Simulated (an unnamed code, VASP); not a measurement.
# CoCN: VASP beside the unnamed code

```
CELL_PARAMETERS angstrom
1.40199 0.80944 3.60704
-1.40199 0.80944 3.60704
0.00000 -1.61888 3.60704
ATOMIC_POSITIONS crystal
Co 0.99750 0.99750 0.99750
C 0.55512 0.55512 0.55512
N 0.43817 0.43817 0.43817
```

Alike in both runs: task single point; functional LDA; k mesh 6 × 6 × 6; occupations gaussian, width 0.1 eV; no spin polarisation.

|  | VASP | unnamed code |
| --- | --- | --- |
| version | VASP 6.6.1 | unnamed code |
| potentials or method | VASP PAW LDA potentials, release 64 (Co, C, N), cutoff 600 eV | scalar-relativistic, plane waves, PAW |
| valence electrons in the cell | 18 | 26 |

|  | VASP | unnamed code | unnamed code less VASP |
| --- | --- | --- | --- |
| gap on the k mesh at the Fermi level (eV) | none | none | - |
| pressure (GPa) | -16.7 | -17.2 | -0.48 |
| traceless stress, the component that is largest in VASP (GPa) | -1.01 | -1.38 | -0.368 |
| rms of the force components (eV/Å) | 0.078 | 0.067 | -0.0105 |

LDA's correlation is that of Perdew and Zunger in VASP and of Perdew and Wang (1992) in the unnamed code. Atom by atom the forces differ by 0.011 eV/Å (rms over components). A gap of «none» marks a metal or a gap that the smearing closes. VASP's potentials hold 18 valence electrons a cell and the unnamed code's 26, so a difference there can come from the potentials and not from the codes.

The k mesh is coarse, so the values compare programs but aren't converged.

Cost of the runs:

|  | VASP | unnamed code |
| --- | --- | --- |
| wall time | not given | 3.1 s |
| run on | 1 core | 1 thread |
| processor | Intel Xeon 6975P-C | not recorded |
| launch command | `mpirun -np 1 vasp_std > vasp.out` | `dft run input.yaml --threads 1 --pin off --max-ram 1331MiB --backend cpu --events-out ev --progress --plain --runs-dir out` |

Each run was timed once on a shared host, so it is rough. A time includes anything else that the run computed. The unnamed code was a development build.
